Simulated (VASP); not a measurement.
# GaHgS (P1) in VASP: relaxation of cell and atoms with PBE

Aim: the relaxation of cell and atoms of GaHgS with PBE.

Program: VASP 6.6.1. These are calculated values, not measurements. Logs are shortened: lines on timing, memory, paths and dates and some standing lists are left out, and cuts for length are marked.

**1. The cell of the first run**

The typed cell holds 6 atoms: a = 3.558 Å, b = 3.484 Å, c = 11.830 Å, α = 90.32°, β = 88.03°, γ = 90.95°.

**2. Relaxation of cell and atoms, PBE**

INCAR

```
SYSTEM = GaHgS
  PREC = Accurate
  ENCUT = 600
  EDIFF = 1E-6
  ISMEAR = 0
  SIGMA = 0.2
  LREAL = .False.
  LASPH = .True.
  NELM = 60
  ALGO = Normal
  ISIF = 3
  LWAVE = .False.
  LCHARG = .False.
  GGA = PE
  IBRION = 2
  NSW = 80
  EDIFFG = -0.025
```

KPOINTS

```
Automatic mesh
0
Gamma
  6 6 2
  0 0 0
```

POSCAR

```
GaHgS
1.0
    3.5575607265     -0.0290761441      0.0614332105
   -0.0290761441      3.4836891614     -0.0095547309
    0.2032315413     -0.0316086798     11.8282812280
Ga Hg S
2 2 2
Direct
    0.4489172745      0.4820534123     -0.0062031676
    0.5020505737      0.5116149393      0.5033337419
    0.4727677240      0.4437524441      0.2532548194
    0.4956572044      0.5252267157      0.7553484147
    0.0452118994     -0.0021469198     -0.0132552152
    0.0353953240      0.0394994084      0.5075214068
```

Potentials or basis: VASP PAW PBE potentials, release 64 (Ga_d, Hg, S).

On the command line:

```sh
cat potpaw_PBE.64/Ga_d/POTCAR potpaw_PBE.64/Hg/POTCAR potpaw_PBE.64/S/POTCAR > POTCAR
mpirun -np 1 vasp_std > vasp.out
```

OUTCAR:

```text
SYSTEM = GaHgS
   PREC = Accurate
   ENCUT = 600
   EDIFF = 1E-6
   ISMEAR = 0
   LREAL = .False.
   LASPH = .True.
   NELM = 60
   ISIF = 3
   GGA = PE
   IBRION = 2
   NSW = 80
   EDIFFG = -0.025

 ion  position               nearest neighbor table
   1  0.449  0.482  0.994-   5 2.20   5 2.32   5 2.73   5 2.76   4 2.82   3 3.08
   2  0.502  0.512  0.503-   6 2.32   6 2.50   6 2.53   6 2.62   3 2.97   4 2.98
   3  0.473  0.444  0.253-   2 2.97   1 3.08
   4  0.496  0.525  0.755-   1 2.82   2 2.98
   5  0.045  0.998  0.987-   1 2.20   1 2.32   1 2.73   1 2.76
   6  0.035  0.039  0.508-   2 2.32   2 2.50   2 2.53   2 2.62

  LATTYP: Found a triclinic cell.
 ALAT       =     3.5582099129
 B/A-ratio  =     3.3247249492
 C/A-ratio  =     0.9790944568
 COS(alpha) =     0.0055573530
 COS(beta)  =     0.0165631223
 COS(gamma) =     0.0344605261

  Lattice vectors:

 A1 = (   3.5575607265,  -0.0290761441,   0.0614332105)
 A2 = (   0.2032315413,  -0.0316086798,  11.8282812280)
 A3 = (   0.0290761441,  -3.4836891614,   0.0095547309)

Analysis of symmetry for initial positions (statically):
=====================================================================
 Subroutine PRICEL returns:
 Original cell was already a primitive cell.

 Routine SETGRP: Setting up the symmetry group for a
 triclinic supercell.

 Subroutine GETGRP returns: Found  1 space group operations
 (whereof  1 operations were pure point group operations)
 out of a pool of  2 trial point group operations.

The static configuration has the point symmetry C_1 .

Analysis of symmetry for dynamics (positions and initial velocities):
=====================================================================
 Subroutine PRICEL returns:
 Original cell was already a primitive cell.

 Routine SETGRP: Setting up the symmetry group for a
 triclinic supercell.

 Subroutine GETGRP returns: Found  1 space group operations
 (whereof  1 operations were pure point group operations)
 out of a pool of  2 trial point group operations.

The dynamic configuration has the point symmetry C_1 .

 Subroutine INISYM returns: Found  1 space group operations
 (whereof  1 operations are pure point group operations),
 and found     1 'primitive' translations

----------------------------------------------------------------------------------------

                                     Primitive cell

  volume of cell :     146.5386

  direct lattice vectors                    reciprocal lattice vectors
     3.557560727 -0.029076144  0.061433211     0.281193874  0.002333713 -0.004825190
    -0.029076144  3.483689161 -0.009554731     0.002333713  0.287073489  0.000727048
     0.203231541 -0.031608680 11.828281228    -0.001458567  0.000219773  0.084568785

  length of vectors
     3.558209913  3.483823602 11.830069272     0.281244953  0.287083895  0.084581648

  position of ions in fractional coordinates (direct lattice)
     0.448917274  0.482053412  0.993796832
     0.502050574  0.511614939  0.503333742
     0.472767724  0.443752444  0.253254819
     0.495657204  0.525226716  0.755348415
     0.045211899  0.997853080  0.986744785
     0.035395324  0.039499408  0.507521407

  ion indices of the primitive-cell ions
   primitive index   ion index
                 1           1
                 2           2
                 3           3
                 4           4
                 5           5
                 6           6

----------------------------------------------------------------------------------------

 KPOINTS: Automatic mesh

Automatic generation of k-mesh.
 Grid dimensions read from file:
 generate k-points for:    6    6    2

 Generating k-lattice:

  Cartesian coordinates                     Fractional coordinates (reciprocal lattice)
     0.046865646  0.000388952 -0.000804198     0.166666667 -0.000000000  0.000000000
     0.000388952  0.047845581  0.000121175    -0.000000000  0.166666667 -0.000000000
    -0.000729284  0.000109887  0.042284393     0.000000000  0.000000000  0.500000000

  Length of vectors
     0.046874159  0.047847316  0.042290824

  Shift w.r.t. Gamma in fractional coordinates (k-lattice)
     0.000000000  0.000000000  0.000000000

 Subroutine IBZKPT returns following result:
 ===========================================

 Found     40 irreducible k-points:

 Following reciprocal coordinates:
            Coordinates               Weight
  0.000000  0.000000  0.000000      1.000000
  0.166667  0.000000  0.000000      2.000000
  0.333333  0.000000  0.000000      2.000000
  0.500000  0.000000 -0.000000      1.000000
  0.000000  0.166667  0.000000      2.000000
  0.166667  0.166667  0.000000      2.000000
[... 16 lines left out ...]
  0.333333  0.000000  0.500000      2.000000
  0.500000  0.000000  0.500000      1.000000
 [... further k-points ...]
   k-points           NKPTS =     40   k-points in BZ     NKDIM =     40   number of bands    NBANDS=     37
   number of dos      NEDOS =    301   number of ions     NIONS =      6
   total plane-waves  NPLWV =  75264
   dimension x,y,z NGX =    28 NGY =   28 NGZ =   96
   dimension x,y,z NGXF=    56 NGYF=   56 NGZF=  192
   ions per type =               2   2   2
   NGX,Y,Z   is equivalent  to a cutoff of  13.08, 13.36, 13.49 a.u.
   NGXF,Y,Z  is equivalent  to a cutoff of  26.16, 26.72, 26.98 a.u.
 SYSTEM =  GaHgS
   PREC   = accura    normal or accurate (medium, high low for compatibility)
   ISTART =      0    job   : 0-new  1-cont  2-samecut
   ICHARG =      2    charge: 1-file 2-atom 10-const
   ISPIN  =      1    spin polarized calculation?
   LNONCOLLINEAR =      F non collinear calculations
   LSORBIT =      F    spin-orbit coupling
   LASPH  =      T    aspherical Exc in radial PAW
   ENCUT  =  600.0 eV  44.10 Ry    6.64 a.u.   7.11  6.96 23.63*2*pi/ulx,y,z
   NELM   =     60;   NELMIN=  2; NELMDL= -5     # of ELM steps
   EDIFF  = 0.1E-05   stopping-criterion for ELM
   LREAL  =      F    real-space projection
   EDIFFG = -.3E-01   stopping-criterion for IOM
   NSW    =     80    number of steps for IOM
   IBRION =      2    ionic relax: 0-MD 1-quasi-New 2-CG
   NFREE  =      1    steps in history (QN), initial steepest desc. (CG)
   ISIF   =      3    stress and relaxation
   ISYM   =      2    0-nonsym 1-usesym 2-fastsym
   POTIM  = 0.5000    time-step for ionic-motion
   TEBEG  =    0.0;   TEEND  =   0.0 temperature during run
   PSTRESS=    0.0 pullay stress
   NELECT =      62.0000    total number of electrons
   NUPDOWN=      -1.0000    fix difference up-down
   EMIN   =  10.00;   EMAX   =-10.00  energy-range for DOS
   EFERMI =   0.00;   METHOD = LEGACY
   ISMEAR =     0;   SIGMA  =   0.20  broadening in eV -4-tet -1-fermi 0-gaus
   EFERMI_NEDOS =   21; number of points for ismear=-14 and -15
   IALGO  =     38    algorithm
   IMIX   =      4    mixing-type and parameters
     AMIX     =   0.40;   BMIX     =  1.00
     AMIX_MAG =   1.60;   BMIX_MAG =  1.00
  volume/ion in A,a.u.               =      24.42       164.82
  Fermi-wavevector in a.u.,A,eV,Ry     =   1.229008  2.322488 20.551067  1.510461
  Thomas-Fermi vector in A             =   2.363912
   LORBIT       =      0    0 simple, 1 ext, 2 COOP (PROOUT), +10 PAW based schemes
   GGA     = PE    functional components
   LHFCALC =     F    Hartree Fock is set to
   AEXX    =    0.0000 exact exchange contribution
   IVDW    =     0    specifies the selected vdW correction
   LEPSILON=     F    determine dielectric tensor
   LRPA    =     F    only Hartree local field effects (RPA)
 conjugate gradient relaxation of ions
 non-spin polarized calculation
 Gauss-broadening in eV      SIGMA  =   0.20
  energy-cutoff  :      600.00
  volume of cell :      146.54
 maximum number of plane-waves:      4913
   NGX = 15   NGY = 13   NGZ = 47

--------------------------------------- Ionic step        1  -------------------------------------------

 number of electron      62.0000009 magnetization

 Free energy of the ion-electron system (eV)
  ---------------------------------------------------
  ext. energy  EPLUGINS =         0.00000000
  ---------------------------------------------------
  free energy    TOTEN  =       -15.17427473 eV

  energy without entropy =      -15.15197388  energy(sigma->0) =      -15.16312431

------------------------ aborting loop because EDIFF is reached ----------------------------------------

  FORCE on cell =-STRESS in cart. coord.  units (eV):
  Direction    XX          YY          ZZ          XY          YZ          ZX
  --------------------------------------------------------------------------------------
  -------------------------------------------------------------------------------------
  Total        2.5732814      4.0331099      0.5175766      1.9966477      0.0885634     -0.1443402
  in kB       28.1349312     44.0959434      5.6589155     21.8303161      0.9683066     -1.5781417
  external PRESSURE =      25.9632634 kB  Pullay stress =       0.0000000 kB
[... 101 lines left out ...]
  FREE ENERGIE OF THE ION-ELECTRON SYSTEM (eV)
  ---------------------------------------------------
  free  energy   TOTEN  =       -15.3932027081 eV

  energy  without entropy=      -15.3738703298  energy(sigma->0) =      -15.38353652

[... ionic steps 4 to 23 ...]

--------------------------------------- Ionic step       24  -------------------------------------------

 number of electron      61.9999991 magnetization

------------------------ aborting loop because EDIFF is reached ----------------------------------------
[... 75 lines left out ...]
--------------------------------------- Ionic step       26  -------------------------------------------

 number of electron      61.9999982 magnetization

 Free energy of the ion-electron system (eV)
  ---------------------------------------------------
  ext. energy  EPLUGINS =         0.00000000
  ---------------------------------------------------
  free energy    TOTEN  =       -15.52637741 eV

  energy without entropy =      -15.51584199  energy(sigma->0) =      -15.52110970

 E-fermi :   3.0506     XC(G=0):  -9.4921

 val. band max:        2.9668655275   @ k =   0.0000   0.1667   0.0000
 cond. band min:       3.1628777205   @ k =   0.5000   0.5000   0.0000
 fundamental gap:      0.1960121930
 Fermi energy:         3.0506150596

 k-point     1 :       0.0000    0.0000    0.0000
  band No.  band energies     occupation
      1     -12.4019      2.00000
      2     -12.3995      2.00000
      3     -12.1066      2.00000
      4     -12.1061      2.00000
      5     -12.0864      2.00000
      6     -12.0859      2.00000
[... 949 lines left out ...]
     36       6.1027      0.00000
     37       6.4454      0.00000

 [... further k-points ...]

------------------------ aborting loop because EDIFF is reached ----------------------------------------

  FORCE on cell =-STRESS in cart. coord.  units (eV):
  Direction    XX          YY          ZZ          XY          YZ          ZX
  --------------------------------------------------------------------------------------
  -------------------------------------------------------------------------------------
  Total        0.0791992     -0.0053151     -0.0087226      0.0955380      0.0029908     -0.0047724
  in kB        0.8551838     -0.0573918     -0.0941858      1.0316080      0.0322943     -0.0515323
  external PRESSURE =       0.2345354 kB  Pullay stress =       0.0000000 kB
[... 21 lines left out ...]
  FREE ENERGIE OF THE ION-ELECTRON SYSTEM (eV)
  ---------------------------------------------------
  free  energy   TOTEN  =       -15.5263774096 eV

  energy  without entropy=      -15.5158419927  energy(sigma->0) =      -15.52110970

 reached required accuracy - stopping structural energy minimisation
```

It took 56 min on 1 thread of Oxide Virtual Turin-like, shared host; peak memory 0.42 GiB.

What came out:

| Item | Value |
| --- | --- |
| Free energy | -15.5264 eV |
| Relaxed volume | 24.73 Å³/atom |
| Relaxed cell | a = 3.545 Å, b = 3.549 Å, c = 11.796 Å, α = 90.02°, β = 89.90°, γ = 90.12° |
| Space group after relaxing (to 0.1 Å) | Cmcm (No. 63) |
| Energy gained by relaxing | 58.7 meV/atom |
| Ionic steps | 26 |
| Pressure after relaxing | 0.0 GPa |
| Largest force after relaxing | 0.019 eV/Å |
| Band gap on the k mesh | zero (bands 31 and 32 overlap by 2.70 eV) |

Forces on the atoms (eV/Å):
```
Ga   0.005  0.000 -0.019
Ga  -0.009 -0.009  0.012
Hg   0.003  0.008  0.000
Hg  -0.002 -0.009  0.005
S    0.001  0.009  0.005
S    0.002  0.000 -0.003
```

Step by step:
```csv
step,energy change (eV),largest force (eV/Å),pressure (GPa),volume (Å³)
1,0.0000,1.6297,2.60,146.54
2,-0.2182,0.4855,-0.95,155.03
3,-0.2189,0.5167,-0.78,154.42
4,-0.2641,0.4338,-0.54,152.49
5,-0.3188,0.1940,0.56,147.70
6,-0.3327,0.1187,-0.01,149.28
7,-0.3335,0.1211,-0.17,149.82
8,-0.3370,0.1075,-0.04,149.27
9,-0.3388,0.0960,0.09,148.66
10,-0.3390,0.0928,0.14,148.42
11,-0.3419,0.0677,0.04,148.54
12,-0.3453,0.0711,-0.16,148.85
13,-0.3470,0.0600,0.10,148.04
14,-0.3470,0.0589,0.12,147.97
15,-0.3482,0.0436,0.04,148.31
16,-0.3491,0.0389,-0.06,148.78
17,-0.3491,0.0434,-0.08,148.95
18,-0.3501,0.0391,0.06,148.60
19,-0.3501,0.0393,0.06,148.51
20,-0.3510,0.0254,-0.08,148.74
21,-0.3510,0.0230,-0.11,148.83
22,-0.3515,0.0252,-0.01,148.45
23,-0.3515,0.0277,0.02,148.33
24,-0.3515,0.0288,0.02,148.27
25,-0.3518,0.0256,0.03,148.30
26,-0.3521,0.0194,0.02,148.38
```

Final structure:
```cif
data_structure
_symmetry_space_group_name_H-M 'P 1'
_symmetry_Int_Tables_number 1
_cell_length_a 3.5446
_cell_length_b 3.5489
_cell_length_c 11.7956
_cell_angle_alpha 90.025
_cell_angle_beta 89.897
_cell_angle_gamma 90.115
_cell_volume 148.38
loop_
_atom_site_label
_atom_site_type_symbol
_atom_site_fract_x
_atom_site_fract_y
_atom_site_fract_z
_atom_site_occupancy
Ga1 Ga 0.49197 0.48880 0.00155 1
Ga2 Ga 0.50882 0.51220 0.49968 1
Hg1 Hg 0.49719 0.49278 0.25014 1
Hg2 Hg 0.50184 0.50648 0.74992 1
S1 S 0.99291 0.98939 0.99947 1
S2 S 0.00726 0.01035 0.49924 1
```

Caveat: spin-orbit coupling is left out, which moves the levels of the heavy elements.
